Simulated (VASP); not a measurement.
Input of a VASP 6.6.1 run:

The input INCAR:

```
PREC = Accurate
ENCUT = 520
EDIFF = 1E-7
ISMEAR = 0
SIGMA = 0.1
LREAL = F
LASPH = T
NELM = 60
ALGO = Normal
ISIF = 2
LWAVE = F
LCHARG = F
LDIPOL = T
IDIPOL = 3
DIPOL = 0.5 0.5 0.364
GGA = PE
NBANDS = 34
```

File KPOINTS:

```
Automatic mesh
0
Gamma
  8 8 1
```

Contents of POSCAR:

```
Si4W2Cl
1.0
    3.2290359795      0.0000000000      0.0000000000
    0.0000000000      3.2290359795      0.0000000000
    0.0000000000      0.0000000000     21.9368337387
Si W Cl
4 2 1
Direct
    0.0000000000      0.0000000000      0.1823417202
    0.0000000000      0.0000000000      0.3010024140
    0.5000000000      0.5000000000      0.3590131320
    0.5000000000      0.5000000000      0.4757675544
    0.5000000000      0.5000000000      0.2416720671
    0.0000000000      0.0000000000      0.4178417948
    0.5000000000      0.6250000000      0.5683283014
```

Potentials or basis: VASP PAW PBE potentials, release 64 (Si, W_sv, Cl).

Run with:

```sh
$ cat potpaw_PBE.64/Si/POTCAR potpaw_PBE.64/W_sv/POTCAR potpaw_PBE.64/Cl/POTCAR > POTCAR
$ mpirun -np 1 vasp_std > vasp.out
```

Estimate the band gap on the k mesh.

zero (an odd number of electrons rules out a gap without spin polarisation).

Predict the largest force.

0.627 eV/Å.

Forces in eV/Å, atoms in the order of the input:
```
Si   0.000  0.001  0.428
Si   0.000  0.009 -0.538
Si   0.000  0.004 -0.299
Si   0.000  0.146  0.610
W    0.000 -0.008 -0.002
W    0.000  0.214 -0.170
Cl   0.000 -0.365 -0.029
```

Caveat: spin-orbit coupling is left out, which moves the levels of the heavy elements; an odd number of electrons without spin polarisation forces a metal; a magnetic or distorted state may lie lower.

The PBE single point behind this (7 atoms in its input) took 11 min of wall time on one MPI rank of Intel Xeon 8259CL. The host was shared, so the time is rough.
